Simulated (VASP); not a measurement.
# Si6PO16 (a cell with a defect) in VASP: a series of runs

Aim: see how the results for Si6PO16 (a cell with a defect) move with the level of theory and the settings. Levels: PBE, LDA. Tasks: single point.

All numbers are computed with VASP 6.6.1; they aren't measurements. Logs are shortened: lines on timing, memory, paths and dates and some standing lists are left out, and cuts for length are marked.

## 1. The cell of the first run

The cell holds a defect, 23 atoms: a = 8.726 Å, b = 8.726 Å, c = 7.186 Å, α = 65.69°, β = 65.69°, γ = 48.63°.

## 2. Single point, PBE, collinear spin

Contents of INCAR:

```
ALGO = Normal
EDIFF = 1E-6
ENCUT = 520
GGA = PE
GGA_COMPAT = F
ISIF = 2
ISMEAR = -1
ISPIN = 2
LASPH = T
LCHARG = T
LELF = T
LORBIT = 11
LREAL = F
LVHAR = T
LWAVE = F
MAGMOM = 0 0 0 0 0 0 0 0 0.01 0.59 0 0.02 0 0.01 0.46 0.06 0.45 0.02 0 0 0 0 0.02
NBANDS = 84
NELECT = 126.0
NELM = 200
NUPDOWN = 2.0
PREC = Accurate
SIGMA = 0.01
```

Contents of KPOINTS:

```
k-points
0
Gamma
  1 1 1
```

Contents of POSCAR:

```
Si6PO16
1.0
    0.0000000000      5.0813926894      7.0944098913
    5.0813926894      0.0000000000      7.0944098913
    5.0813926894      5.0813926894      0.0000000000
Si P O
6 1 16
Direct
    0.2587684452      0.2489492772      0.4685418241
    0.7429178999      0.7495881657      0.9708067611
    0.6112158972      0.1700308158      0.6233591446
    0.4080945774      0.8362728893      0.3656314439
    0.9008497251      0.3285493018      0.8723794130
    0.0022762555     -0.0001176350      0.2731565897
    0.0791918338      0.6707456944      0.1248112344
    0.0466060183      0.3016902143      0.6384870020
    0.5142201995      0.8298873242      0.1157840465
    0.5169861652      0.3580976598      0.7286230580
    0.9786983824      0.8258033555      0.2710079321
    0.4196028147      0.2136789824      0.5659481636
    0.8866344888      0.6912853761      1.1182892198
    0.1887509559      0.8758742606      0.3937523720
    0.7204398238      0.3005533836      0.9285881794
    0.0460250029      0.1336680067      0.0478960862
    0.5625787436      0.6297808977      0.5150383878
    0.3614879866      0.0456020645      0.3877922865
    0.8428656173      0.5425657823      0.8981645131
    0.1971102570      0.7127252014      0.9218981505
    0.7820482496      0.1591999720      0.4082524512
    0.2042055929      0.4462605045      0.2655698989
    0.7264953178      0.9354174366      0.7730563152
```

Potentials or basis: VASP PAW PBE potentials, release 64 (Si, P, O).

Started as:

```sh
$ cat potpaw_PBE.64/Si/POTCAR potpaw_PBE.64/P/POTCAR potpaw_PBE.64/O/POTCAR > POTCAR
$ mpirun -np 1 vasp_gam > vasp.out
```

OUTCAR:

```text
EDIFF = 1E-6
   ENCUT = 520
   GGA = PE
   ISIF = 2
   ISMEAR = -1
   ISPIN = 2
   LASPH = T
   LORBIT = 11
   LREAL = F
   NELECT = 126.0
   NELM = 200
   NUPDOWN = 2.0
   PREC = Accurate

 ion  position               nearest neighbor table
   1  0.259  0.249  0.469-   8 1.61  18 1.61  12 1.62  22 1.65
   2  0.743  0.750  0.971-   9 1.61  19 1.62  23 1.62  13 1.66   4 3.03
   3  0.611  0.170  0.623-  21 1.63  10 1.63  12 1.65  23 1.65   6 3.08
   4  0.408  0.836  0.366-  17 1.61  14 1.64   9 1.65  18 1.65   2 3.03   6 3.08
   5  0.901  0.329  0.872-  15 1.61   8 1.63  19 1.65  16 1.67   6 3.04
   6  0.002  1.000  0.273-  21 1.62  14 1.62  16 1.63  11 1.67   7 3.04   5 3.04   3 3.08   4 3.08

   7  0.079  0.671  0.125-  20 1.46  22 1.58  13 1.59  11 1.60   6 3.04
   8  0.047  0.302  0.638-   1 1.61   5 1.63
   9  0.514  0.830  0.116-   2 1.61   4 1.65
  10  0.517  0.358  0.729-   3 1.63
  11  0.979  0.826  0.271-   7 1.60   6 1.67
  12  0.420  0.214  0.566-   1 1.62   3 1.65
  13  0.887  0.691  0.118-   7 1.59   2 1.66
  14  0.189  0.876  0.394-   6 1.62   4 1.64
  15  0.720  0.301  0.929-   5 1.61
  16  0.046  0.134  0.048-   6 1.63   5 1.67
  17  0.563  0.630  0.515-   4 1.61
  18  0.361  0.046  0.388-   1 1.61   4 1.65
  19  0.843  0.543  0.898-   2 1.62   5 1.65
  20  0.197  0.713  0.922-   7 1.46
  21  0.782  0.159  0.408-   6 1.62   3 1.63
  22  0.204  0.446  0.266-   7 1.58   1 1.65
  23  0.726  0.935  0.773-   2 1.62   3 1.65

  LATTYP: Found a body centered tetragonal cell.
 ALAT       =     7.1861744571
 C/A-ratio  =     1.9744608021

  Lattice vectors:

 A1 = (  -5.0813926894,   0.0000000000,   7.0944098913)
 A2 = (   5.0813926894,   0.0000000000,   7.0944098913)
 A3 = (   0.0000000000,   5.0813926894,  -7.0944098913)

Analysis of symmetry for initial positions (statically):
=====================================================================
 Subroutine PRICEL returns:
 Original cell was already a primitive cell.

 Routine SETGRP: Setting up the symmetry group for a
 body centered tetragonal supercell.

 Subroutine GETGRP returns: Found  1 space group operations
 (whereof  1 operations were pure point group operations)
 out of a pool of 16 trial point group operations.

The static configuration has the point symmetry C_1 .

Analysis of symmetry for dynamics (positions and initial velocities):
=====================================================================
 Subroutine PRICEL returns:
 Original cell was already a primitive cell.

 Routine SETGRP: Setting up the symmetry group for a
 body centered tetragonal supercell.

 Subroutine GETGRP returns: Found  1 space group operations
 (whereof  1 operations were pure point group operations)
 out of a pool of 16 trial point group operations.

The dynamic configuration has the point symmetry C_1 .

Analysis of structural, dynamic, and magnetic symmetry:
=====================================================================
 Subroutine PRICEL returns:
 Original cell was already a primitive cell.

 Routine SETGRP: Setting up the symmetry group for a
 body centered tetragonal supercell.

 Subroutine GETGRP returns: Found  1 space group operations
 (whereof  1 operations were pure point group operations)
 out of a pool of 16 trial point group operations.

The overall configuration has the point symmetry C_1 .

 Subroutine INISYM returns: Found  1 space group operations
 (whereof  1 operations are pure point group operations),
 and found     1 'primitive' translations

----------------------------------------------------------------------------------------

                                     Primitive cell

  volume of cell :     366.3632

[... 78 lines left out ...]
     0.000000000  0.000000000  0.000000000

 Subroutine IBZKPT returns following result:
 ===========================================

 Found      1 irreducible k-points:

 Following reciprocal coordinates:
            Coordinates               Weight
  0.000000  0.000000  0.000000      1.000000
   k-points           NKPTS =      1   k-points in BZ     NKDIM =      1   number of bands    NBANDS=     84
   number of dos      NEDOS =    301   number of ions     NIONS =     23
   total plane-waves  NPLWV = 264600
   dimension x,y,z NGX =    70 NGY =   70 NGZ =   54
   dimension x,y,z NGXF=   140 NGYF=  140 NGZF=  108
   ions per type =               6   1  16
   NGX,Y,Z   is equivalent  to a cutoff of  13.34, 13.34, 12.49 a.u.
   NGXF,Y,Z  is equivalent  to a cutoff of  26.67, 26.67, 24.98 a.u.
 SYSTEM =  unknown system
   PREC   = accura    normal or accurate (medium, high low for compatibility)
   ISTART =      0    job   : 0-new  1-cont  2-samecut
   ICHARG =      2    charge: 1-file 2-atom 10-const
   ISPIN  =      2    spin polarized calculation?
   LNONCOLLINEAR =      F non collinear calculations
   LSORBIT =      F    spin-orbit coupling
   LASPH  =      T    aspherical Exc in radial PAW
   ENCUT  =  520.0 eV  38.22 Ry    6.18 a.u.  16.23 16.23 13.36*2*pi/ulx,y,z
   NELM   =    200;   NELMIN=  2; NELMDL= -5     # of ELM steps
   EDIFF  = 0.1E-05   stopping-criterion for ELM
   LREAL  =      F    real-space projection
   EDIFFG = 0.1E-04   stopping-criterion for IOM
   NSW    =      0    number of steps for IOM
   IBRION =     -1    ionic relax: 0-MD 1-quasi-New 2-CG
   NFREE  =      0    steps in history (QN), initial steepest desc. (CG)
   ISIF   =      2    stress and relaxation
   ISYM   =      2    0-nonsym 1-usesym 2-fastsym
   POTIM  = 0.5000    time-step for ionic-motion
   TEBEG  =    0.0;   TEEND  =   0.0 temperature during run
   PSTRESS=    0.0 pullay stress
   NELECT =     126.0000    total number of electrons
   NUPDOWN=       2.0000    fix difference up-down
   EMIN   =  10.00;   EMAX   =-10.00  energy-range for DOS
   EFERMI =   0.00;   METHOD = LEGACY
   ISMEAR =    -1;   SIGMA  =   0.01  broadening in eV -4-tet -1-fermi 0-gaus
   EFERMI_NEDOS =   21; number of points for ismear=-14 and -15
   IALGO  =     38    algorithm
   IMIX   =      4    mixing-type and parameters
     AMIX     =   0.40;   BMIX     =  1.00
     AMIX_MAG =   1.60;   BMIX_MAG =  1.00
  volume/ion in A,a.u.               =      15.93       107.49
  Fermi-wavevector in a.u.,A,eV,Ry     =   1.146994  2.167504 17.899755  1.315595
  Thomas-Fermi vector in A             =   2.283676
   LORBIT       =     11    0 simple, 1 ext, 2 COOP (PROOUT), +10 PAW based schemes
   GGA     = PE    functional components
   LHFCALC =     F    Hartree Fock is set to
   AEXX    =    0.0000 exact exchange contribution
   IVDW    =     0    specifies the selected vdW correction
   LEPSILON=     F    determine dielectric tensor
   LRPA    =     F    only Hartree local field effects (RPA)
 spin polarized calculation
  energy-cutoff  :      520.00
  volume of cell :      366.36
 maximum number of plane-waves:      4932
 NGX is ok and might be reduce to    70

 number of electron     126.0000003 magnetization       2.0000075

 Free energy of the ion-electron system (eV)
  ---------------------------------------------------
  ext. energy  EPLUGINS =         0.00000000
  ---------------------------------------------------
  free energy    TOTEN  =      -168.90361130 eV

  energy without entropy =     -168.90361130  energy(sigma->0) =     -168.90361130

 E-fermi :   0.2140     XC(G=0):  -7.9832

 val. band max:       -0.0788416660   @ k =   0.0000   0.0000   0.0000
 cond. band min:       0.7270422583   @ k =   0.0000   0.0000   0.0000
 fundamental gap:      0.8058839243
 Fermi energy:        -0.1229309402

 spin component 1

 k-point     1 :       0.0000    0.0000    0.0000
  band No.  band energies     occupation
      1     -21.3993      1.00000
      2     -19.9969      1.00000
      3     -19.8771      1.00000
      4     -19.8396      1.00000
      5     -19.3694      1.00000
      6     -19.3004      1.00000
[... 67 lines left out ...]
     74       8.3271      0.00000
     75       8.4635      0.00000
 Fermi energy:         0.2140131767

 spin component 2

 k-point     1 :       0.0000    0.0000    0.0000
  band No.  band energies     occupation
      1     -21.3969      1.00000
      2     -19.9614      1.00000
      3     -19.8692      1.00000
      4     -19.8322      1.00000
      5     -19.3215      1.00000
      6     -19.2567      1.00000
[... 67 lines left out ...]
     74       8.3964      0.00000
     75       8.5089      0.00000
 [bands above 75 left out]

------------------------ aborting loop because EDIFF is reached ----------------------------------------

  FORCE on cell =-STRESS in cart. coord.  units (eV):
  Direction    XX          YY          ZZ          XY          YZ          ZX
  --------------------------------------------------------------------------------------
  -------------------------------------------------------------------------------------
  Total        7.8329996      2.5729069      0.7068338     -0.1559434      1.3248834     -5.1748462
  in kB       34.2552307     11.2518221      3.0911218     -0.6819710      5.7939729    -22.6306090
  external PRESSURE =      16.1993915 kB  Pullay stress =       0.0000000 kB

 VOLUME and BASIS-vectors are now :
 -----------------------------------------------------------------------------
  energy-cutoff  :      520.00
  volume of cell :      366.36
      direct lattice vectors                 reciprocal lattice vectors
     0.000000000  5.081392689  7.094409891    -0.098398221  0.098398221  0.070478025
     5.081392689  0.000000000  7.094409891     0.098398221 -0.098398221  0.070478025
     5.081392689  5.081392689  0.000000000     0.098398221  0.098398221 -0.070478025

 POSITION                                       TOTAL-FORCE (eV/Angst)
 -----------------------------------------------------------------------------------
      3.64585      3.69575      3.60196        -0.012252     -0.004199      0.019485
      8.74200      8.70811     10.58845        -0.039072      0.025362      0.015156
      4.03153      6.27336      5.54248        -0.045019     -0.027249     -0.049682
      6.10735      3.93161      8.82805         0.040090     -0.077328      0.016449
      6.10239      9.01047      8.72186        -0.011229     -0.042807      0.133250
      6.46881      1.39958      7.10972         0.061633      0.041463     -0.065243
[... 15 lines left out ...]
      3.61709      2.38711      4.61467         0.039966     -0.080730      0.043347
      8.68143      7.61981     11.79029        -0.000869     -0.017823      0.003882
 -----------------------------------------------------------------------------------
    total drift:                                0.000253      0.000156     -0.000318

  FREE ENERGIE OF THE ION-ELECTRON SYSTEM (eV)
  ---------------------------------------------------
  free  energy   TOTEN  =      -168.9036112956 eV

  energy  without entropy=     -168.9036112956  energy(sigma->0) =     -168.90361130

 total charge

# of ion       s       p       d       tot
------------------------------------------
    1        0.629   0.972   0.000   1.600
    2        0.636   0.975   0.000   1.611
    3        0.649   0.972   0.000   1.621
    4        0.653   0.978   0.000   1.632
    5        0.648   0.967   0.000   1.616
    6        0.643   0.976   0.000   1.619
[... 15 lines left out ...]
   22        1.542   3.706   0.000   5.247
   23        1.543   3.688   0.000   5.231
--------------------------------------------------
tot         29.697  65.135   0.000  94.832

 magnetization (x)

# of ion       s       p       d       tot
------------------------------------------
    1        0.000   0.001   0.000   0.001
    2       -0.000  -0.000   0.000  -0.001
    3       -0.002   0.002   0.000  -0.000
    4       -0.002   0.001   0.000  -0.001
    5       -0.002   0.000   0.000  -0.002
    6       -0.000   0.000   0.000  -0.000
[... 15 lines left out ...]
   22       -0.000   0.000   0.000   0.000
   23        0.000   0.015   0.000   0.015
--------------------------------------------------
tot          0.033   1.578   0.000   1.610
```

It took 4.9 min on 1 thread of Intel Xeon 8481C, shared host; peak memory 0.75 GiB.

What came out:

* Free energy: -168.9036 eV
* Largest force: 0.140 eV/Å
* Net moment: 2.00 μB per cell
* Site moments: Si +0.00, -0.00 (each value once); P -0.00; O +0.00, +0.01, +0.58, +0.02, +0.46, +0.06, +0.45 (each value once) μB
* Valence electrons inside the program's atomic spheres: Si 1.60, 1.61, 1.62, 1.63 (each value once); P 2.39; O 5.25, 5.24, 4.91, 5.22, 5.23, 4.95, 5.20, 5.13 (each value once)

Forces in eV/Å, atoms in the order of the input:
```
Si  -0.012 -0.004  0.019
Si  -0.039  0.025  0.015
Si  -0.045 -0.027 -0.050
Si   0.040 -0.077  0.016
Si  -0.011 -0.043  0.133
Si   0.062  0.041 -0.065
P   -0.008  0.011 -0.043
O    0.017  0.000  0.000
O    0.031 -0.013 -0.021
O    0.090  0.036  0.022
O   -0.101 -0.030 -0.004
O   -0.030  0.010  0.028
O    0.000  0.080  0.083
O   -0.021  0.003  0.009
O   -0.010 -0.030 -0.078
O    0.015 -0.042 -0.015
O   -0.016  0.091 -0.020
O    0.000  0.008 -0.011
O   -0.002  0.014 -0.010
O    0.059  0.019 -0.062
O   -0.058  0.026  0.004
O    0.040 -0.081  0.043
O   -0.001 -0.018  0.004
```

Caveat: the k points lie up to 0.98 Å⁻¹ apart, too coarse for converged energies, forces and pressures; the cell carries a net charge on a neutralising background, which shifts energy and pressure; the cell is charged against a uniform background, so pressure and absolute levels hang on convention; the total moment is fixed, so each spin has its own Fermi level and the state may be an excited one.

(Part 1 of 2 ends here.)
